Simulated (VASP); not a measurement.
# Al3Si13C13N3 (P1) in VASP: single point with PBEsol

Aim: the single point of Al3Si13C13N3 with PBEsol.

Program: VASP 6.6.1. These are calculated values, not measurements. Logs are shortened: lines on timing, memory, paths and dates and some standing lists are left out, and cuts for length are marked.

## (1) The cell of the first run

The typed cell holds 96 atoms: a = 9.263 Å, b = 10.711 Å, c = 10.086 Å, α = 90.00°, β = 90.00°, γ = 90.00°.

## (2) Single point, PBEsol

Contents of INCAR:

```
SYSTEM = Al3Si13C13N3
ALGO = Normal
EDIFF = 1E-6
ENCUT = 520
GGA = PS
ISIF = 2
ISMEAR = -1
ISYM = 0
LASPH = .TRUE.
LCHARG = .FALSE.
LREAL = Auto
LWAVE = .FALSE.
NBANDS = 246
NELM = 80
PREC = Accurate
SIGMA = 0.05
```

Contents of KPOINTS:

```
Automatic mesh
0
Gamma
  1 1 1
  0.25 0.25 0.25
```

Contents of POSCAR:

```
Al3Si13C13N3
1.0
    9.2626752515      0.0000000000      0.0000000000
    0.0000000000     10.7113447802      0.0000000000
    0.0000000000      0.0000000000     10.0861307199
Si Al C N
39 9 39 9
Direct
    0.1675650000      0.0864570000      0.2517680000
    0.1651800000      0.0813390000      0.7503960000
    0.0029460000      0.3315150000      0.2505590000
    0.0010510000      0.3314670000      0.7509550000
    0.5005060000      0.0855500000      0.2479620000
    0.5018740000      0.0848460000      0.7513210000
    0.3362630000      0.3308910000      0.2523000000
    0.3331550000      0.3313820000      0.7457770000
    0.1698710000      0.5848950000      0.2493420000
    0.9999350000      0.8314630000      0.2462710000
    0.8330560000      0.0823900000      0.7526720000
    0.6624150000      0.3301770000      0.2481290000
    0.6654190000      0.3318380000      0.7481210000
    0.4981130000      0.5837800000      0.2506270000
    0.3339180000      0.8362150000      0.2522320000
    0.3312840000      0.8336720000      0.7451170000
    0.8313520000      0.5823740000      0.2503840000
    0.8338930000      0.5835890000      0.7478660000
    0.6661960000      0.8331420000      0.2509900000
    0.6701280000      0.8336220000      0.7506990000
    0.3301820000      0.1658310000      0.5020400000
    0.1665960000      0.4179210000      0.5037860000
    0.1665920000      0.4222810000      0.9932190000
    0.0016280000      0.6653760000      0.5007090000
    0.9987070000      0.6651840000      0.9991010000
    0.6723340000      0.1643530000      0.5015490000
    0.6646630000      0.1646850000      0.9966550000
    0.4995260000      0.4150570000      0.5027880000
    0.4986470000      0.4200290000      0.9961910000
    0.3352240000      0.6694000000      0.5040740000
    0.3329640000      0.6668150000      0.9978140000
    0.1718220000      0.9185750000      0.5031270000
    0.1649600000      0.9153840000      0.9967060000
    0.8339760000      0.4143580000      0.5017440000
    0.8361060000      0.4174590000      0.9913960000
    0.6634160000      0.6674080000      0.5048070000
    0.5002970000      0.9161370000      0.5028940000
    0.8293040000      0.9195750000      0.5051880000
    0.8317200000      0.9139240000      0.9923740000
    0.1660170000      0.5840050000      0.7481270000
    0.9984300000      0.8311380000      0.7499770000
    0.8343800000      0.0841950000      0.2464900000
    0.4985950000      0.5840410000      0.7497220000
    0.9979860000      0.1672160000      0.5008600000
    0.0043440000      0.1631290000      0.9965250000
    0.3326750000      0.1655380000      0.9979140000
    0.6661450000      0.6651290000      0.9938030000
    0.4999860000      0.9206330000      0.9942030000
    0.0087930000      0.1734980000      0.1929740000
    0.9985160000      0.1668940000      0.6981550000
    0.3343100000      0.1683350000      0.1965170000
    0.3342210000      0.1652280000      0.6879280000
    0.1676060000      0.4079410000      0.6873020000
    0.9961070000      0.6620960000      0.1934650000
    0.9912330000      0.6612680000      0.6768450000
    0.6601260000      0.1708090000      0.1846430000
    0.6671570000      0.1672570000      0.6863980000
    0.4991420000      0.4188360000      0.1861020000
    0.4992690000      0.4084830000      0.6867000000
    0.3350520000      0.6703880000      0.1876720000
    0.3329550000      0.6751850000      0.6836670000
    0.1653030000      0.9166490000      0.1882980000
    0.1712910000      0.9192520000      0.6842360000
    0.8319330000      0.4160270000      0.6864830000
    0.6741780000      0.6690610000      0.6850660000
    0.5022000000      0.9168420000      0.1953820000
    0.5009580000      0.9179620000      0.6889300000
    0.8277430000      0.9207060000      0.6856820000
    0.1744480000      0.0776430000      0.4363040000
    0.1715930000      0.0713940000      0.9322580000
    0.9996530000      0.3483270000      0.4316280000
    0.0041950000      0.3405000000      0.9401040000
    0.5043050000      0.0911740000      0.9313300000
    0.3325160000      0.3336150000      0.4369830000
    0.1684130000      0.5851290000      0.4347330000
    0.1671080000      0.5865480000      0.9495740000
    0.0003400000      0.8300130000      0.9493120000
    0.8249020000      0.0757260000      0.4384210000
    0.8269750000      0.0790630000      0.9412710000
    0.6677900000      0.3335860000      0.4345370000
    0.6668620000      0.3348370000      0.9387350000
    0.5018850000      0.5818080000      0.4368260000
    0.4908250000      0.5808890000      0.9456190000
    0.3342260000      0.8342100000      0.4372290000
    0.8404290000      0.5790910000      0.9373100000
    0.6691640000      0.8305660000      0.4360780000
    0.6712580000      0.8338530000      0.9351960000
    0.1694620000      0.4184930000      0.1857990000
    0.8318960000      0.4204390000      0.1880660000
    0.6695280000      0.6642860000      0.1996900000
    0.8322770000      0.9025640000      0.1875600000
    0.5013140000      0.0844100000      0.4399950000
    0.3301520000      0.3425220000      0.9362950000
    0.9971160000      0.8310440000      0.4326390000
    0.3256610000      0.8275100000      0.9342820000
    0.8296750000      0.5841490000      0.4323030000
```

Potentials or basis: VASP PAW PBE potentials, release 64 (Si, Al, C, N).

Started as:

```
cat potpaw_PBE.64/Si/POTCAR potpaw_PBE.64/Al/POTCAR potpaw_PBE.64/C/POTCAR potpaw_PBE.64/N/POTCAR > POTCAR
mpirun -np 1 vasp_std > vasp.out
```

OUTCAR:

```text
SYSTEM = Al3Si13C13N3
   EDIFF = 1E-6
   ENCUT = 520
   GGA = PS
   ISIF = 2
   ISMEAR = -1
   ISYM = 0
   LASPH = .TRUE.
   LREAL = Auto
   NELM = 80
   PREC = Accurate

 ion  position               nearest neighbor table
   1  0.168  0.086  0.252-  49 1.84  51 1.86  69 1.86  62 1.93   3 3.04   7 3.05  21 3.06   5 3.08
                            44 3.09  42 3.09  15 3.09  45 3.10  46 3.10  32 3.11  10 3.14
   2  0.165  0.081  0.750-  70 1.84  63 1.86  50 1.87  52 1.91  45 3.02  32 3.04  33 3.05  16 3.07
                            21 3.07  46 3.07  11 3.08   4 3.08  41 3.09  44 3.10   8 3.10   6 3.12
   3  0.003  0.332  0.251-  49 1.79  71 1.84  88 1.92  89 1.95   1 3.04  42 3.08  44 3.08   7 3.09
                            34 3.11  22 3.11  17 3.12   9 3.12  45 3.13
   4  0.001  0.331  0.751-  50 1.84  53 1.86  72 1.91  64 1.92  35 3.01  23 3.04  45 3.06  22 3.07
                            44 3.08   8 3.08   2 3.08  34 3.08  11 3.09  40 3.11  13 3.11  18 3.11
   5  0.501  0.086  0.248-  51 1.85  56 1.85  66 1.88  92 1.94  12 3.02   7 3.04  27 3.07  46 3.08
                             1 3.08  15 3.08  42 3.09  19 3.11  48 3.11  26 3.13  21 3.13  37 3.15
   6  0.502  0.085  0.751-  73 1.82  57 1.88  52 1.89  67 1.90  48 3.02  27 3.02  13 3.05  46 3.06
                            11 3.07   8 3.07  37 3.09  26 3.09  21 3.10  20 3.11   2 3.12  16 3.12
   7  0.336  0.331  0.252-  51 1.83  74 1.86  58 1.90  88 1.93  12 3.02   5 3.04   1 3.05  21 3.08
                            28 3.08   3 3.09  14 3.10  46 3.12  22 3.13   9 3.13  29 3.14
   8  0.333  0.331  0.746-  53 1.84  59 1.85  52 1.87  93 1.93  28 3.03  21 3.03  22 3.03   6 3.07
                             4 3.08  13 3.08  23 3.09   2 3.10  46 3.10  29 3.10  43 3.11  40 3.12
   9  0.170  0.585  0.249-  75 1.87  60 1.89  88 1.89  54 1.90  14 3.04  10 3.07  31 3.08  15 3.09
[... 125 lines left out ...]
  95  0.326  0.828  0.934-  31 1.84  33 1.87  16 1.91  48 1.99
  96  0.830  0.584  0.432-  17 1.84  36 1.92  24 1.94  34 1.95

IMPORTANT INFORMATION: All symmetrisations will be switched off!
NOSYMM: (Re-)initialisation of all symmetry stuff for point group C_1.

----------------------------------------------------------------------------------------

                                     Primitive cell

  volume of cell :    1000.7026

  direct lattice vectors                    reciprocal lattice vectors
     9.262675251  0.000000000  0.000000000     0.107960171  0.000000000  0.000000000
     0.000000000 10.711344780  0.000000000     0.000000000  0.093358959  0.000000000
     0.000000000  0.000000000 10.086130720     0.000000000  0.000000000  0.099146048

  length of vectors
     9.262675251 10.711344780 10.086130720     0.107960171  0.093358959  0.099146048

  position of ions in fractional coordinates (direct lattice)
     0.167565000  0.086457000  0.251768000
     0.165180000  0.081339000  0.750396000
     0.002946000  0.331515000  0.250559000
     0.001051000  0.331467000  0.750955000
     0.500506000  0.085550000  0.247962000
     0.501874000  0.084846000  0.751321000
[... 256 lines left out ...]
   EFERMI_NEDOS =   21; number of points for ismear=-14 and -15
   IALGO  =     38    algorithm
   IMIX   =      4    mixing-type and parameters
     AMIX     =   0.40;   BMIX     =  1.00
     AMIX_MAG =   1.60;   BMIX_MAG =  1.00
  volume/ion in A,a.u.               =      10.42        70.34
  Fermi-wavevector in a.u.,A,eV,Ry     =   1.189644  2.248101 19.255673  1.415252
  Thomas-Fermi vector in A             =   2.325746
   LORBIT       =      0    0 simple, 1 ext, 2 COOP (PROOUT), +10 PAW based schemes
   GGA     = PS    functional components
   LHFCALC =     F    Hartree Fock is set to
   AEXX    =    0.0000 exact exchange contribution
   IVDW    =     0    specifies the selected vdW correction
   LEPSILON=     F    determine dielectric tensor
   LRPA    =     F    only Hartree local field effects (RPA)
 non-spin polarized calculation
  energy-cutoff  :      520.00
  volume of cell :     1000.70
 maximum number of plane-waves:     26936
 NGX is ok and might be reduce to    70

 number of electron     384.0000007 magnetization

 Free energy of the ion-electron system (eV)
  ---------------------------------------------------
  ext. energy  EPLUGINS =         0.00000000
  ---------------------------------------------------
  free energy    TOTEN  =      -747.30765263 eV

  energy without entropy =     -747.30765262  energy(sigma->0) =     -747.30765263

 E-fermi :   9.2837     XC(G=0): -11.4059

 val. band max:        8.2076368060   @ k =  -0.2500   0.2500  -0.2500
 cond. band min:      10.3226613809   @ k =   0.2500   0.2500   0.2500
 fundamental gap:      2.1150245749
 Fermi energy:         9.2837285973

 k-point     1 :       0.2500    0.2500    0.2500
  band No.  band energies     occupation
      1      -9.6978      2.00000
      2      -9.0448      2.00000
      3      -8.8150      2.00000
      4      -8.6646      2.00000
      5      -8.5377      2.00000
      6      -8.4264      2.00000
[... 817 lines left out ...]
    203      11.6001      0.00000
    204      11.6267      0.00000
 [bands above 204 left out]

------------------------ aborting loop because EDIFF is reached ----------------------------------------

  FORCE on cell =-STRESS in cart. coord.  units (eV):
  Direction    XX          YY          ZZ          XY          YZ          ZX
  --------------------------------------------------------------------------------------
  -------------------------------------------------------------------------------------
  Total        1.9966384      1.9635736      2.0297824      3.1876003     -0.4602649     -0.0190162
  in kB        3.1967227      3.1437843      3.2497880      5.1035152     -0.7369082     -0.0304459
  external PRESSURE =       3.1967650 kB  Pullay stress =       0.0000000 kB

 VOLUME and BASIS-vectors are now :
 -----------------------------------------------------------------------------
  energy-cutoff  :      520.00
  volume of cell :     1000.70
      direct lattice vectors                 reciprocal lattice vectors
     9.262675251  0.000000000  0.000000000     0.107960171  0.000000000  0.000000000
     0.000000000 10.711344780  0.000000000     0.000000000  0.093358959  0.000000000
     0.000000000  0.000000000 10.086130720     0.000000000  0.000000000  0.099146048

 POSITION                                       TOTAL-FORCE (eV/Angst)
 -----------------------------------------------------------------------------------
      1.55210      0.92607      2.53936         0.000961      0.003371     -0.002469
      1.53001      0.87125      7.56859         0.010837     -0.000016      0.000401
      0.02729      3.55097      2.52717         0.013800      0.015975     -0.006590
      0.00974      3.55046      7.57423         0.004717      0.022126      0.006918
      4.63602      0.91636      2.50098         0.021283     -0.011557      0.008813
      4.64870      0.90881      7.57792         0.011019      0.001668      0.002614
[... 88 lines left out ...]
      3.01649      8.86374      9.42329         0.015330      0.006510      0.002475
      7.68501      6.25702      4.36026         0.000845      0.000745      0.010779
 -----------------------------------------------------------------------------------
    total drift:                                0.030033     -0.006724      0.043944

  FREE ENERGIE OF THE ION-ELECTRON SYSTEM (eV)
  ---------------------------------------------------
  free  energy   TOTEN  =      -747.3076526268 eV

  energy  without entropy=     -747.3076526249  energy(sigma->0) =     -747.30765263
```

Run time: 58 min. Hardware: 1 thread of AMD EPYC 7R13 (Zen 3), shared host; peak memory 1.2 GiB.

What came out:

```yaml
Free_energy: -747.3077 eV
Pressure: 0.3 GPa
Largest_force: 0.037 eV/Å
Band_gap_on_the_k_mesh: 2.12 eV (least direct gap 2.13 eV)
```

Forces on the atoms (eV/Å):
```
Si   0.001  0.003 -0.002
Si   0.011  0.000  0.000
Si   0.014  0.016 -0.007
Si   0.005  0.022  0.007
Si   0.021 -0.012  0.009
Si   0.011  0.002  0.003
Si  -0.002  0.006 -0.003
Si   0.009  0.006  0.016
Si   0.010 -0.003 -0.008
Si   0.004  0.002 -0.005
Si   0.017  0.000  0.002
Si   0.018  0.012  0.008
Si   0.000  0.003  0.000
Si   0.012  0.001 -0.002
Si  -0.007 -0.003  0.000
Si   0.011  0.000  0.015
Si   0.007  0.002  0.007
Si   0.013 -0.004  0.017
Si   0.006  0.001 -0.011
Si   0.005 -0.015 -0.003
Si  -0.006  0.002 -0.001
Si  -0.004 -0.015 -0.007
Si   0.007 -0.022  0.012
Si  -0.012 -0.002 -0.012
Si  -0.002  0.005  0.002
Si  -0.016 -0.003 -0.009
Si  -0.011  0.008  0.005
Si   0.007 -0.002 -0.007
Si  -0.011 -0.005 -0.004
Si  -0.003  0.000 -0.013
Si  -0.002  0.008 -0.003
Si  -0.009 -0.005  0.000
Si  -0.003 -0.015  0.006
Si  -0.018  0.008 -0.001
Si  -0.013  0.007  0.010
Si   0.004 -0.010 -0.014
Si   0.008  0.000 -0.014
Si  -0.006 -0.020 -0.010
Si   0.007 -0.004  0.021
Al   0.000 -0.005  0.002
Al   0.009 -0.004  0.010
Al   0.001 -0.016 -0.016
Al   0.007  0.003  0.009
Al   0.014 -0.006 -0.005
Al   0.019 -0.003  0.002
Al  -0.012  0.032  0.005
Al   0.005 -0.011  0.012
Al  -0.013 -0.016  0.003
C   -0.012 -0.015 -0.021
C   -0.015  0.010 -0.001
C   -0.012 -0.007 -0.034
C   -0.003 -0.016  0.000
C   -0.007  0.011  0.013
C    0.004 -0.007 -0.008
C   -0.001  0.011  0.033
C    0.015 -0.026 -0.003
C   -0.009  0.005  0.010
C   -0.019  0.019  0.001
C   -0.008  0.001  0.020
C   -0.024  0.024 -0.005
C    0.015 -0.016  0.022
C    0.004 -0.003 -0.010
C   -0.017  0.019  0.015
C    0.003  0.005  0.017
C   -0.019  0.002  0.019
C    0.001  0.004 -0.021
C   -0.003  0.000 -0.004
C   -0.004 -0.022  0.018
C   -0.019  0.007  0.007
C   -0.022  0.016  0.001
C    0.010  0.003 -0.003
C    0.002 -0.016 -0.012
C    0.014  0.011  0.008
C   -0.016  0.003  0.003
C    0.005  0.002 -0.007
C    0.007  0.011 -0.022
C    0.013  0.006 -0.006
C    0.012  0.004 -0.019
C    0.000  0.004 -0.001
C   -0.015  0.001  0.005
C    0.000 -0.016 -0.004
C    0.004 -0.008  0.008
C    0.016  0.006 -0.027
C    0.004 -0.025 -0.018
C   -0.019  0.022 -0.005
C    0.010  0.019  0.011
C   -0.023 -0.010  0.012
N   -0.007 -0.012 -0.004
N   -0.008 -0.012 -0.009
N   -0.009  0.011 -0.026
N   -0.014  0.028 -0.013
N    0.022  0.013  0.005
N    0.013 -0.021  0.007
N   -0.001  0.001  0.015
N    0.015  0.007  0.002
N    0.001  0.001  0.011
```

Stress tensor (GPa, compression positive):
```
 0.32  0.51  0.00
 0.51  0.31 -0.07
 0.00 -0.07  0.32
```

Levels at points of the mesh, in eV from the valence-band top:
| k point | band 189 | band 190 | band 191 | band 192 | band 193 | band 194 | band 195 | band 196 |
| --- | --- | --- | --- | --- | --- | --- | --- | --- |
| (0.25, 0.25, 0.25) | -0.42 | -0.28 | -0.12 | -0.01 | 2.12 | 2.49 | 2.60 | 2.67 |

Caveat: the PAW data sets were made with another functional, which shifts forces and pressure a little; a shifted mesh leaves out Γ, where band edges can lie. A k mesh can miss the band edges.
